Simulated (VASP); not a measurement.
# V2Co (Fd-3m) in VASP: single point with LDA

Aim: the single point of V2Co with LDA.

Program: VASP 6.6.1. These are calculated values, not measurements. Logs are shortened: lines on timing, memory, paths and dates and some standing lists are left out, and cuts for length are marked.

## 1. The cell of the first run

It takes space group Fd-3m (No. 227, cubic). Conventional cell: a = 8.598 Å, b = 8.598 Å, c = 8.598 Å, α = 90.00°, β = 90.00°, γ = 90.00°. Within 4.7 Å of Co (site symmetry -43m) lie 12 V at 3.56 Å and 4 Co at 3.72 Å. V (site symmetry -3m) has 6 V at 3.04 Å and 6 Co at 3.56 Å within 4.0 Å.

## 2. Single point, LDA

File INCAR:

```
PREC = Accurate ; ENCUT = 600
EDIFF = 1E-6 ; ISMEAR = 1
SIGMA = 0.0124 ; LREAL = F
LASPH = T ; NELM = 120
ALGO = Normal ; ISIF = 2
LWAVE = F ; LCHARG = F
GGA = CA ; NBANDS = 44
GGA_COMPAT = F
```

File KPOINTS:

```
regular mesh
0
Gamma
  5 5 5
```

File POSCAR:

```
V2Co
1.0
    0.0000000000      4.2990270000      4.2990270000
    4.2990270000      0.0000000000      4.2990270000
    4.2990270000      4.2990270000      0.0000000000
Co V
2 4
Direct
    0.0000000000      0.0000000000      0.0000000000
    0.2500000000      0.2500000000      0.2500000000
    0.6250000000      0.6250000000      0.6250000000
    0.1250000000      0.6250000000      0.6250000000
    0.6250000000      0.6250000000      0.1250000000
    0.6250000000      0.1250000000      0.6250000000
```

Potentials or basis: VASP PAW LDA potentials, release 64 (Co, V_sv).

Launch:

```
> cat potpaw_LDA.64/Co/POTCAR potpaw_LDA.64/V_sv/POTCAR > POTCAR
> mpirun -np 1 vasp_std > vasp.out
```

OUTCAR:

```text
PREC = Accurate
   ENCUT = 600
   EDIFF = 1E-6
   ISMEAR = 1
   LREAL = F
   LASPH = T
   NELM = 120
   ISIF = 2
   GGA = CA

 ion  position               nearest neighbor table
   1  0.000  0.000  0.000-
   2  0.250  0.250  0.250-
   3  0.625  0.625  0.625-
   4  0.125  0.625  0.625-
   5  0.625  0.625  0.125-
   6  0.625  0.125  0.625-

  LATTYP: Found a face centered cubic cell.
 ALAT       =     8.5980540000

  Lattice vectors:

 A1 = (   0.0000000000,   4.2990270000,   4.2990270000)
 A2 = (   4.2990270000,   0.0000000000,   4.2990270000)
 A3 = (   4.2990270000,   4.2990270000,   0.0000000000)

Analysis of symmetry for initial positions (statically):
=====================================================================
 Subroutine PRICEL returns:
 Original cell was already a primitive cell.

 Routine SETGRP: Setting up the symmetry group for a
 face centered cubic supercell.

 Subroutine GETGRP returns: Found 48 space group operations
 (whereof 24 operations were pure point group operations)
 out of a pool of 48 trial point group operations.

The static configuration has the point symmetry T_d .
 The point group associated with its full space group is O_h .

Analysis of symmetry for dynamics (positions and initial velocities):
=====================================================================
 Subroutine PRICEL returns:
 Original cell was already a primitive cell.

 Routine SETGRP: Setting up the symmetry group for a
 face centered cubic supercell.

 Subroutine GETGRP returns: Found 48 space group operations
 (whereof 24 operations were pure point group operations)
 out of a pool of 48 trial point group operations.

The dynamic configuration has the point symmetry T_d .
 The point group associated with its full space group is O_h .

 Subroutine INISYM returns: Found 48 space group operations
 (whereof 24 operations are pure point group operations),
 and found     1 'primitive' translations

----------------------------------------------------------------------------------------

                                     Primitive cell

  volume of cell :     158.9061

  direct lattice vectors                    reciprocal lattice vectors
     0.000000000  4.299027000  4.299027000    -0.116305387  0.116305387  0.116305387
     4.299027000  0.000000000  4.299027000     0.116305387 -0.116305387  0.116305387
     4.299027000  4.299027000  0.000000000     0.116305387  0.116305387 -0.116305387

  length of vectors
     6.079742288  6.079742288  6.079742288     0.201446840  0.201446840  0.201446840

  position of ions in fractional coordinates (direct lattice)
     0.000000000  0.000000000  0.000000000
     0.250000000  0.250000000  0.250000000
     0.625000000  0.625000000  0.625000000
     0.125000000  0.625000000  0.625000000
     0.625000000  0.625000000  0.125000000
     0.625000000  0.125000000  0.625000000

  ion indices of the primitive-cell ions
   primitive index   ion index
                 1           1
                 2           2
                 3           3
                 4           4
                 5           5
                 6           6

----------------------------------------------------------------------------------------

 KPOINTS: regular mesh

Automatic generation of k-mesh.
 Grid dimensions read from file:
 generate k-points for:    5    5    5

 Generating k-lattice:

  Cartesian coordinates                     Fractional coordinates (reciprocal lattice)
    -0.023261077  0.023261077  0.023261077     0.200000000  0.000000000  0.000000000
     0.023261077 -0.023261077  0.023261077     0.000000000  0.200000000  0.000000000
     0.023261077  0.023261077 -0.023261077     0.000000000  0.000000000  0.200000000

  Length of vectors
     0.040289368  0.040289368  0.040289368

  Shift w.r.t. Gamma in fractional coordinates (k-lattice)
     0.000000000  0.000000000  0.000000000

 Subroutine IBZKPT returns following result:
 ===========================================

 Found     10 irreducible k-points:

 Following reciprocal coordinates:
            Coordinates               Weight
  0.000000  0.000000  0.000000      1.000000
  0.200000  0.000000  0.000000      8.000000
  0.400000  0.000000  0.000000      8.000000
  0.200000  0.200000  0.000000      6.000000
  0.400000  0.200000  0.000000     24.000000
 -0.400000  0.200000  0.000000     24.000000
 -0.200000  0.200000  0.000000     12.000000
  0.400000  0.400000  0.000000      6.000000
 -0.400000  0.400000  0.000000     12.000000
 -0.400000  0.400000  0.200000     24.000000
   k-points           NKPTS =     10   k-points in BZ     NKDIM =     10   number of bands    NBANDS=     44
   number of dos      NEDOS =    301   number of ions     NIONS =      6
   total plane-waves  NPLWV = 125000
   dimension x,y,z NGX =    50 NGY =   50 NGZ =   50
   dimension x,y,z NGXF=   100 NGYF=  100 NGZF=  100
   ions per type =               2   4
   NGX,Y,Z   is equivalent  to a cutoff of  13.67, 13.67, 13.67 a.u.
   NGXF,Y,Z  is equivalent  to a cutoff of  27.34, 27.34, 27.34 a.u.
 SYSTEM =  unknown system
   PREC   = accura    normal or accurate (medium, high low for compatibility)
   ISTART =      0    job   : 0-new  1-cont  2-samecut
   ICHARG =      2    charge: 1-file 2-atom 10-const
   ISPIN  =      1    spin polarized calculation?
   LNONCOLLINEAR =      F non collinear calculations
   LSORBIT =      F    spin-orbit coupling
   LASPH  =      T    aspherical Exc in radial PAW
   ENCUT  =  600.0 eV  44.10 Ry    6.64 a.u.  12.14 12.14 12.14*2*pi/ulx,y,z
   NELM   =    120;   NELMIN=  2; NELMDL= -5     # of ELM steps
   EDIFF  = 0.1E-05   stopping-criterion for ELM
   LREAL  =      F    real-space projection
   EDIFFG = 0.1E-04   stopping-criterion for IOM
   NSW    =      0    number of steps for IOM
   IBRION =     -1    ionic relax: 0-MD 1-quasi-New 2-CG
   NFREE  =      0    steps in history (QN), initial steepest desc. (CG)
   ISIF   =      2    stress and relaxation
   ISYM   =      2    0-nonsym 1-usesym 2-fastsym
   POTIM  = 0.5000    time-step for ionic-motion
   TEBEG  =    0.0;   TEEND  =   0.0 temperature during run
   PSTRESS=    0.0 pullay stress
   NELECT =      70.0000    total number of electrons
   NUPDOWN=      -1.0000    fix difference up-down
   EMIN   =  10.00;   EMAX   =-10.00  energy-range for DOS
   EFERMI =   0.00;   METHOD = LEGACY
   ISMEAR =     1;   SIGMA  =   0.01  broadening in eV -4-tet -1-fermi 0-gaus
   EFERMI_NEDOS =   21; number of points for ismear=-14 and -15
   IALGO  =     38    algorithm
   IMIX   =      4    mixing-type and parameters
     AMIX     =   0.40;   BMIX     =  1.00
     AMIX_MAG =   1.60;   BMIX_MAG =  1.00
  volume/ion in A,a.u.               =      26.48       178.73
  Fermi-wavevector in a.u.,A,eV,Ry     =   1.245644  2.353926 21.111200  1.551629
  Thomas-Fermi vector in A             =   2.379857
   LORBIT       =      0    0 simple, 1 ext, 2 COOP (PROOUT), +10 PAW based schemes
   GGA     = CA    functional components
   LHFCALC =     F    Hartree Fock is set to
   AEXX    =    0.0000 exact exchange contribution
   IVDW    =     0    specifies the selected vdW correction
   LEPSILON=     F    determine dielectric tensor
   LRPA    =     F    only Hartree local field effects (RPA)
 non-spin polarized calculation
 Methfessel and Paxton  Order N= 1 SIGMA  =   0.01
  energy-cutoff  :      600.00
  volume of cell :      158.91
 maximum number of plane-waves:      5318
 NGX is ok and might be reduce to    50

 number of electron      70.0000003 magnetization

 Free energy of the ion-electron system (eV)
  ---------------------------------------------------
  ext. energy  EPLUGINS =         0.00000000
  ---------------------------------------------------
  free energy    TOTEN  =       -37.66847530 eV

  energy without entropy =      -37.66792025  energy(sigma->0) =      -37.66829029

 E-fermi :   2.4676     XC(G=0):  -9.6441

 val. band max:        2.4671949296   @ k =  -0.4000   0.4000   0.0000
 cond. band min:       2.5035871177   @ k =   0.4000   0.4000   0.0000
 fundamental gap:      0.0363921882
 Fermi energy:         2.4675943463

 k-point     1 :       0.0000    0.0000    0.0000
  band No.  band energies     occupation
      1     -61.2440      2.00000
      2     -61.2194      2.00000
      3     -61.2194      2.00000
      4     -61.2194      2.00000
      5     -35.5510      2.00000
      6     -35.5510      2.00000
[... 36 lines left out ...]
     43       3.6586      0.00000
     44       3.6586      0.00000

 k-point     2 :       0.2000    0.0000    0.0000
  band No.  band energies     occupation
      1     -61.2423      2.00000
      2     -61.2211      2.00000
      3     -61.2194      2.00000
      4     -61.2194      2.00000
      5     -35.5494      2.00000
      6     -35.5494      2.00000
[... 36 lines left out ...]
     43       3.4139      0.00000
     44       3.6476      0.00000

 k-point     3 :       0.4000    0.0000    0.0000
  band No.  band energies     occupation
      1     -61.2387      2.00000
      2     -61.2247      2.00000
      3     -61.2194      2.00000
      4     -61.2194      2.00000
      5     -35.5492      2.00000
      6     -35.5492      2.00000
[... 36 lines left out ...]
     43       3.3456      0.00000
     44       3.5879      0.00000

 k-point     4 :       0.2000    0.2000    0.0000
  band No.  band energies     occupation
      1     -61.2417      2.00000
      2     -61.2217      2.00000
      3     -61.2194      2.00000
      4     -61.2194      2.00000
      5     -35.5504      2.00000
      6     -35.5474      2.00000
[... 36 lines left out ...]
     43       3.4650      0.00000
     44       3.5479      0.00000

 k-point     5 :       0.4000    0.2000    0.0000
  band No.  band energies     occupation
      1     -61.2383      2.00000
      2     -61.2251      2.00000
      3     -61.2194      2.00000
      4     -61.2194      2.00000
      5     -35.5487      2.00000
      6     -35.5460      2.00000
[... 36 lines left out ...]
     43       3.3250      0.00000
     44       3.5484      0.00000

 k-point     6 :      -0.4000    0.2000    0.0000
  band No.  band energies     occupation
      1     -61.2365      2.00000
      2     -61.2270      2.00000
      3     -61.2194      2.00000
      4     -61.2194      2.00000
      5     -35.5486      2.00000
      6     -35.5440      2.00000
[... 36 lines left out ...]
     43       3.3300      0.00000
     44       3.4380      0.00000

 k-point     7 :      -0.2000    0.2000    0.0000
  band No.  band energies     occupation
      1     -61.2398      2.00000
      2     -61.2236      2.00000
      3     -61.2194      2.00000
      4     -61.2194      2.00000
      5     -35.5488      2.00000
      6     -35.5466      2.00000
[... 36 lines left out ...]
     43       3.3420      0.00000
     44       3.5042      0.00000

 k-point     8 :       0.4000    0.4000    0.0000
  band No.  band energies     occupation
      1     -61.2355      2.00000
      2     -61.2279      2.00000
      3     -61.2194      2.00000
      4     -61.2194      2.00000
      5     -35.5489      2.00000
      6     -35.5476      2.00000
[... 36 lines left out ...]
     43       3.1795      0.00000
     44       3.2140      0.00000

 k-point     9 :      -0.4000    0.4000    0.0000
  band No.  band energies     occupation
      1     -61.2329      2.00000
      2     -61.2305      2.00000
      3     -61.2194      2.00000
      4     -61.2194      2.00000
      5     -35.5482      2.00000
      6     -35.5447      2.00000
[... 36 lines left out ...]
     43       3.1433      0.00000
     44       3.2375      0.00000

 k-point    10 :      -0.4000    0.4000    0.2000
  band No.  band energies     occupation
      1     -61.2348      2.00000
      2     -61.2286      2.00000
      3     -61.2194      2.00000
      4     -61.2194      2.00000
      5     -35.5460      2.00000
      6     -35.5450      2.00000
[... 36 lines left out ...]
     43       3.3128      0.00000
     44       3.4024      0.00000

------------------------ aborting loop because EDIFF is reached ----------------------------------------

  FORCE on cell =-STRESS in cart. coord.  units (eV):
  Direction    XX          YY          ZZ          XY          YZ          ZX
  --------------------------------------------------------------------------------------
  -------------------------------------------------------------------------------------
  Total      -30.0376694    -30.0376694    -30.0376694      0.0000000     -0.0000000      0.0000000
  in kB     -302.8560832   -302.8560832   -302.8560832      0.0000000     -0.0000000      0.0000000
  external PRESSURE =    -302.8560832 kB  Pullay stress =       0.0000000 kB

 VOLUME and BASIS-vectors are now :
 -----------------------------------------------------------------------------
  energy-cutoff  :      600.00
  volume of cell :      158.91
      direct lattice vectors                 reciprocal lattice vectors
     0.000000000  4.299027000  4.299027000    -0.116305387  0.116305387  0.116305387
     4.299027000  0.000000000  4.299027000     0.116305387 -0.116305387  0.116305387
     4.299027000  4.299027000  0.000000000     0.116305387  0.116305387 -0.116305387

 POSITION                                       TOTAL-FORCE (eV/Angst)
 -----------------------------------------------------------------------------------
      0.00000      0.00000      0.00000        -0.000000     -0.000000     -0.000000
      2.14951      2.14951      2.14951         0.000000      0.000000      0.000000
      5.37378      5.37378      5.37378        -0.000000      0.000000     -0.000000
      5.37378      3.22427      3.22427        -0.000000      0.000000     -0.000000
      3.22427      3.22427      5.37378        -0.000000      0.000000     -0.000000
      3.22427      5.37378      3.22427        -0.000000      0.000000     -0.000000
 -----------------------------------------------------------------------------------
    total drift:                               -0.000000     -0.000000      0.000000

  FREE ENERGIE OF THE ION-ELECTRON SYSTEM (eV)
  ---------------------------------------------------
  free  energy   TOTEN  =       -37.6684753020 eV

  energy  without entropy=      -37.6679202548  energy(sigma->0) =      -37.66829029
```

It took 4.5 min on 1 thread of Intel Xeon 8481C, shared host; peak memory 0.3 GiB.

What came out:

```yaml
Free_energy: -37.6685 eV
Pressure: -30.3 GPa
Band_gap_on_the_k_mesh: zero (bands 35 and 36 overlap by 0.12 eV)
```

Levels at points of the mesh, in eV from the Fermi level:
| k point | band 33 | band 34 | band 35 | band 36 | band 37 | band 38 |
| --- | --- | --- | --- | --- | --- | --- |
| (0.00, 0.00, 0.00) | -0.15 | -0.15 | -0.08 | -0.08 | 0.90 | 0.90 |

Caveat: the cell stands under tension; the run has no spin polarisation. Spin polarisation is off, so any magnetic state and its effect on volume and gap are missing.

The gap in the log of VASP goes by the Fermi energy; the results here count the filled bands.